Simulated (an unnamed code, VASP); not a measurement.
One calculation of Hf4ScN, two programs

```
Hf Sc N
1.0
     3.99339    0.00000    0.00000
     0.00000    3.99339    0.00000
     0.00000    0.00000    7.51098
Hf Sc N
4 1 1
Direct
  0.00000 0.50000 0.19941
  0.50000 0.00000 0.80059
  0.00000 0.50000 0.80059
  0.50000 0.00000 0.19941
  0.50000 0.50000 0.50000
  0.00000 0.00000 0.50000
```

Alike in both runs: functional PBE; k mesh 10 × 10 × 6; occupations gaussian, width 0.1 eV; no spin polarisation.

The unnamed code relaxed the structure, and its values are those at the end. VASP's run is a single point on that final structure, the one shown.

```csv
,VASP,unnamed code
version,VASP 6.6.1,unnamed code
potentials or method,"VASP PAW PBE potentials, release 64 (Hf_pv, Sc_sv, N)","scalar-relativistic, plane waves, PAW"
plane-wave cutoff (eV),600,420
valence electrons in the cell,56,120
```

```tsv
	VASP	unnamed code	unnamed code less VASP
gap on the k mesh at the Fermi level (eV)	none	none	-
pressure (GPa)	-0.3	0.0	+0.36
```

A gap of «none» marks a metal or a gap that the smearing closes. VASP's potentials hold 56 valence electrons a cell and the unnamed code's 120, so a difference there can come from the potentials and not from the codes.

Neither program's run includes spin-orbit coupling.

Run times:

- unnamed code: 9.6 min of wall time on 1 thread of an Intel Xeon at 2.5 GHz (Skylake/Cascade Lake), started by `dft run input.yaml --threads 1 --pin off --max-ram 2560MiB --backend cpu --events-out ev --progress --plain --runs-dir out`.

Each time is that of a single run on a shared host, so it is rough. The unnamed code's time covers its whole relaxation, of 5 steps. The unnamed code was a development build.
